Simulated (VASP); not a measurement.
# C (R-3m) in VASP: a series of runs, part 2 of 2

VASP 6.6.1.

## Step 5: Single point, PBEsol

This run uses another cell than the first one, of 5.46 Å³/atom.

INCAR

```
SYSTEM = C
PREC = Accurate
ENCUT = 520
EDIFF = 1E-7
ISMEAR = 0
SIGMA = 0.05
LREAL = .FALSE.
LASPH = .TRUE.
NELM = 60
ALGO = Normal
ISIF = 2
LWAVE = .FALSE.
LCHARG = .FALSE.
GGA = PS
NBANDS = 31
```

KPOINTS

```
Automatic mesh
0
G
  12 12 12
  0 0 0
```

POSCAR

```
C
1.0
    1.2533969503      0.7236490667     10.0411333333
   -1.2533969503      0.7236490667     10.0411333333
    0.0000000000     -1.4472981334     10.0411333333
C
10
Direct
    0.0248220069      0.0248220069      0.0248220069
    0.9751779931      0.9751779931      0.9751779931
    0.1086877374      0.1086877374      0.1086877374
    0.8913122626      0.8913122626      0.8913122626
    0.1583652898      0.1583652898      0.1583652898
    0.8416347102      0.8416347102      0.8416347102
    0.3748635523      0.3748635523      0.3748635523
    0.6251364477      0.6251364477      0.6251364477
    0.4253181912      0.4253181912      0.4253181912
    0.5746818088      0.5746818088      0.5746818088
```

Potentials or basis: VASP PAW PBE potentials, release 64 (C).

Started as:

```
$ cat potpaw_PBE.64/C/POTCAR > POTCAR
$ mpirun -np 1 vasp_std > vasp.out
```

OUTCAR:

```text
SYSTEM = C
   PREC = Accurate
   ENCUT = 520
   EDIFF = 1E-7
   ISMEAR = 0
   LREAL = .FALSE.
   LASPH = .TRUE.
   NELM = 60
   ISIF = 2
   GGA = PS

 ion  position               nearest neighbor table
   1  0.025  0.025  0.025-   2 1.50   7 1.53   7 1.53   7 1.53
   2  0.975  0.975  0.975-   1 1.50   8 1.53   8 1.53   8 1.53
   3  0.109  0.109  0.109-   5 1.50   9 1.53   9 1.53   9 1.53
   4  0.891  0.891  0.891-   6 1.50  10 1.53  10 1.53  10 1.53
   5  0.158  0.158  0.158-   3 1.50   6 1.53   6 1.53   6 1.53
   6  0.842  0.842  0.842-   4 1.50   5 1.53   5 1.53   5 1.53
   7  0.375  0.375  0.375-   9 1.52   1 1.53   1 1.53   1 1.53
   8  0.625  0.625  0.625-  10 1.52   2 1.53   2 1.53   2 1.53
   9  0.425  0.425  0.425-   7 1.52   3 1.53   3 1.53   3 1.53
  10  0.575  0.575  0.575-   8 1.52   4 1.53   4 1.53   4 1.53

  LATTYP: Found a trigonal (rhomboedric) cell.
 ALAT       =    10.1449017001
 COS(alpha) =     0.9694710705

  Lattice vectors:

 A1 = (   1.2533969503,   0.7236490667,  10.0411333333)
 A2 = (  -1.2533969503,   0.7236490667,  10.0411333333)
 A3 = (   0.0000000000,  -1.4472981334,  10.0411333333)

Analysis of symmetry for initial positions (statically):
=====================================================================
 Subroutine PRICEL returns:
 Original cell was already a primitive cell.

 Routine SETGRP: Setting up the symmetry group for a
 trigonal (rhombohedral) supercell.

 Subroutine GETGRP returns: Found 12 space group operations
 (whereof 12 operations were pure point group operations)
 out of a pool of 12 trial point group operations.

The static configuration has the point symmetry D_3d.

Analysis of symmetry for dynamics (positions and initial velocities):
=====================================================================
 Subroutine PRICEL returns:
 Original cell was already a primitive cell.

 Routine SETGRP: Setting up the symmetry group for a
 trigonal (rhombohedral) supercell.

 Subroutine GETGRP returns: Found 12 space group operations
 (whereof 12 operations were pure point group operations)
 out of a pool of 12 trial point group operations.

The dynamic configuration has the point symmetry D_3d.

 Subroutine INISYM returns: Found 12 space group operations
 (whereof 12 operations are pure point group operations),
 and found     1 'primitive' translations

----------------------------------------------------------------------------------------

                                     Primitive cell

  volume of cell :      54.6450

  direct lattice vectors                    reciprocal lattice vectors
     1.253396950  0.723649067 10.041133333     0.398915922  0.230314215  0.033196784
    -1.253396950  0.723649067 10.041133333    -0.398915922  0.230314215  0.033196784
     0.000000000 -1.447298133 10.041133333     0.000000000 -0.460628430  0.033196784

  length of vectors
    10.144901700 10.144901700 10.144901700     0.461823101  0.461823101  0.461823101

  position of ions in fractional coordinates (direct lattice)
     0.024822007  0.024822007  0.024822007
     0.975177993  0.975177993  0.975177993
     0.108687737  0.108687737  0.108687737
     0.891312263  0.891312263  0.891312263
     0.158365290  0.158365290  0.158365290
[... 72 lines left out ...]
   k-points           NKPTS =    189   k-points in BZ     NKDIM =    189   number of bands    NBANDS=     31
   number of dos      NEDOS =    301   number of ions     NIONS =     10
   total plane-waves  NPLWV = 512000
   dimension x,y,z NGX =    80 NGY =   80 NGZ =   80
   dimension x,y,z NGXF=   160 NGYF=  160 NGZF=  160
   ions per type =              10
   NGX,Y,Z   is equivalent  to a cutoff of  13.11, 13.11, 13.11 a.u.
   NGXF,Y,Z  is equivalent  to a cutoff of  26.22, 26.22, 26.22 a.u.
 SYSTEM =  C
   PREC   = accura    normal or accurate (medium, high low for compatibility)
   ISTART =      0    job   : 0-new  1-cont  2-samecut
   ICHARG =      2    charge: 1-file 2-atom 10-const
   ISPIN  =      1    spin polarized calculation?
   LNONCOLLINEAR =      F non collinear calculations
   LSORBIT =      F    spin-orbit coupling
   LASPH  =      T    aspherical Exc in radial PAW
   ENCUT  =  520.0 eV  38.22 Ry    6.18 a.u.  18.86 18.86 18.86*2*pi/ulx,y,z
   NELM   =     60;   NELMIN=  2; NELMDL= -5     # of ELM steps
   EDIFF  = 0.1E-06   stopping-criterion for ELM
   LREAL  =      F    real-space projection
   EDIFFG = 0.1E-05   stopping-criterion for IOM
   NSW    =      0    number of steps for IOM
   IBRION =     -1    ionic relax: 0-MD 1-quasi-New 2-CG
   NFREE  =      0    steps in history (QN), initial steepest desc. (CG)
   ISIF   =      2    stress and relaxation
   ISYM   =      2    0-nonsym 1-usesym 2-fastsym
   POTIM  = 0.5000    time-step for ionic-motion
   TEBEG  =    0.0;   TEEND  =   0.0 temperature during run
   PSTRESS=    0.0 pullay stress
   NELECT =      40.0000    total number of electrons
   NUPDOWN=      -1.0000    fix difference up-down
   EMIN   =  10.00;   EMAX   =-10.00  energy-range for DOS
   EFERMI =   0.00;   METHOD = LEGACY
   ISMEAR =     0;   SIGMA  =   0.05  broadening in eV -4-tet -1-fermi 0-gaus
   EFERMI_NEDOS =   21; number of points for ismear=-14 and -15
   IALGO  =     38    algorithm
   IMIX   =      4    mixing-type and parameters
     AMIX     =   0.40;   BMIX     =  1.00
     AMIX_MAG =   1.60;   BMIX_MAG =  1.00
  volume/ion in A,a.u.               =       5.46        36.88
  Fermi-wavevector in a.u.,A,eV,Ry     =   1.475405  2.788111 29.617438  2.176820
  Thomas-Fermi vector in A             =   2.590058
   LORBIT       =      0    0 simple, 1 ext, 2 COOP (PROOUT), +10 PAW based schemes
   GGA     = PS    functional components
   LHFCALC =     F    Hartree Fock is set to
   AEXX    =    0.0000 exact exchange contribution
   IVDW    =     0    specifies the selected vdW correction
   LEPSILON=     F    determine dielectric tensor
   LRPA    =     F    only Hartree local field effects (RPA)
 non-spin polarized calculation
 Gauss-broadening in eV      SIGMA  =   0.05
  energy-cutoff  :      520.00
  volume of cell :       54.65
 maximum number of plane-waves:      1502
 NGX is ok and might be reduce to    80

 number of electron      40.0000003 magnetization

 Free energy of the ion-electron system (eV)
  ---------------------------------------------------
  ext. energy  EPLUGINS =         0.00000000
  ---------------------------------------------------
  free energy    TOTEN  =       -95.99953524 eV

  energy without entropy =      -95.99953524  energy(sigma->0) =      -95.99953524

 E-fermi :  10.6211     XC(G=0): -13.6139

 val. band max:       10.3845253022   @ k =   0.0000   0.0000   0.0000
 cond. band min:      14.5531907190   @ k =   0.4167   0.4167  -0.0000
 fundamental gap:      4.1686654168
 Fermi energy:        10.6211108871

 k-point     1 :       0.0000    0.0000    0.0000
  band No.  band energies     occupation
      1     -11.7875      2.00000
      2     -10.6537      2.00000
      3     -10.5874      2.00000
      4      -7.2362      2.00000
      5      -7.2146      2.00000
      6      -1.4033      2.00000
[... 805 lines left out ...]
     30      21.2041      0.00000
     31      21.4882      0.00000

 [... further k-points ...]

------------------------ aborting loop because EDIFF is reached ----------------------------------------

  FORCE on cell =-STRESS in cart. coord.  units (eV):
  Direction    XX          YY          ZZ          XY          YZ          ZX
  --------------------------------------------------------------------------------------
  -------------------------------------------------------------------------------------
  Total        0.8481831      0.8481831     13.2274128      0.0000000      0.0000000     -0.0000000
  in kB       24.8684992     24.8684992    387.8241654      0.0000000      0.0000000     -0.0000000
  external PRESSURE =     145.8537212 kB  Pullay stress =       0.0000000 kB

 VOLUME and BASIS-vectors are now :
 -----------------------------------------------------------------------------
  energy-cutoff  :      520.00
  volume of cell :       54.65
      direct lattice vectors                 reciprocal lattice vectors
     1.253396950  0.723649067 10.041133333     0.398915922  0.230314215  0.033196784
    -1.253396950  0.723649067 10.041133333    -0.398915922  0.230314215  0.033196784
     0.000000000 -1.447298133 10.041133333     0.000000000 -0.460628430  0.033196784

 POSITION                                       TOTAL-FORCE (eV/Angst)
 -----------------------------------------------------------------------------------
      0.00000      0.00000      0.74772         0.000000      0.000000      0.150107
      0.00000      0.00000     29.37568         0.000000     -0.000000     -0.150107
      0.00000      0.00000      3.27404         0.000000      0.000000     -0.144087
      0.00000      0.00000     26.84936         0.000000     -0.000000      0.144087
      0.00000      0.00000      4.77050         0.000000      0.000000      0.225803
      0.00000      0.00000     25.35290         0.000000      0.000000     -0.225803
      0.00000      0.00000     11.29216         0.000000      0.000000     -0.177207
      0.00000      0.00000     18.83124         0.000000     -0.000000      0.177207
      0.00000      0.00000     12.81203         0.000000      0.000000      0.179743
      0.00000      0.00000     17.31137         0.000000     -0.000000     -0.179743
 -----------------------------------------------------------------------------------
    total drift:                                0.000000      0.000000     -0.000000

  FREE ENERGIE OF THE ION-ELECTRON SYSTEM (eV)
  ---------------------------------------------------
  free  energy   TOTEN  =       -95.9995352423 eV

  energy  without entropy=      -95.9995352423  energy(sigma->0) =      -95.99953524
```

Run time: 42 min. Hardware: 1 thread of AMD EPYC 9R45 (Zen 5), shared host; peak memory 0.93 GiB.

What came out:

* Free energy: -95.9995 eV
* Pressure: 14.6 GPa
* Largest force: 0.226 eV/Å
* Band gap on the k mesh: 4.17 eV (least direct gap 5.06 eV)

Forces in eV/Å, atoms in the order of the input:
```
C    0.000  0.000  0.150
C    0.000  0.000 -0.150
C    0.000  0.000 -0.144
C    0.000  0.000  0.144
C    0.000  0.000  0.226
C    0.000  0.000 -0.226
C    0.000  0.000 -0.177
C    0.000  0.000  0.177
C    0.000  0.000  0.180
C    0.000  0.000 -0.180
```

Caveat: the stress differs along the axes, from 2 to 39 GPa; the PAW data sets were made with another functional, which shifts forces and pressure a little.

## Step 6: Summary

| cell | gap on the mesh (eV) | pressure (GPa) | largest force (eV/Å) |
| --- | --- | --- | --- |
| a = 10.696 Å, angles 13.9°, 10 atoms | 4.14 | -32.1 | 0.06 |
| a = 10.684 Å, angles 13.1°, 10 atoms | 4.05 | 19.8 | 0.22 |
| a = 9.875 Å, angles 14.7°, 10 atoms | 3.62 | 21.0 | 0.75 |
| a = 10.145 Å, angles 14.2°, 10 atoms | 4.17 | 14.6 | 0.23 |

Alike in all rows: task single point; level PBEsol; potentials or basis VASP PAW PBE potentials, release 64 (C); no spin polarisation; k mesh 12 × 12 × 12; cutoff (eV) 520; smearing gaussian 0.05 eV.

Caveats: the PAW data sets were made with another functional, which shifts forces and pressure a little; the cell stands under tension (at least some runs); the stress differs along the axes, from -29 to 44 GPa (at least some runs); the stress differs along the axes, from -9 to 82 GPa (at least some runs); the stress differs along the axes, from 2 to 39 GPa (at least some runs).

Absolute energies hang on the potentials; compare differences alone.
